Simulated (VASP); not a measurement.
AlNi, 2 atoms in the cell. The typed cell holds 2 atoms: a = 2.976 Å, b = 4.209 Å, c = 2.881 Å, α = 43.13°, β = 90.00°, γ = 90.00°. 

* Program: VASP 6.6.1
* Task: single point
* Functional: PBEsol
* Potentials or basis: VASP PAW PBE potentials, release 64 (Al, Ni)
* Cutoff: 600 eV
* k mesh: 12 × 8 × 18
* Occupations: gaussian, width 0.1 eV
* Spin: no spin polarisation
* Dipole correction: no
* Further INCAR settings: ALGO = Normal; EDIFF = 1e-06; NBANDS = 14

Potentials or basis: VASP PAW PBE potentials, release 64 (Al, Ni).

Command:

```sh
$ cat potpaw_PBE.64/Al/POTCAR potpaw_PBE.64/Ni/POTCAR > POTCAR
$ mpirun -np 1 vasp_std > vasp.out
```

Hardware: 1 thread of Intel(R) Xeon(R) Processor (Emerald Rapids), with other jobs on the host.

Q: How long does it take, and how much memory?

A: Run time: 120 s on 1 thread of Intel(R) Xeon(R) Processor (Emerald Rapids), on a shared host, peak memory 0.35 GiB. Counts: scf iterations 12, k points 518.
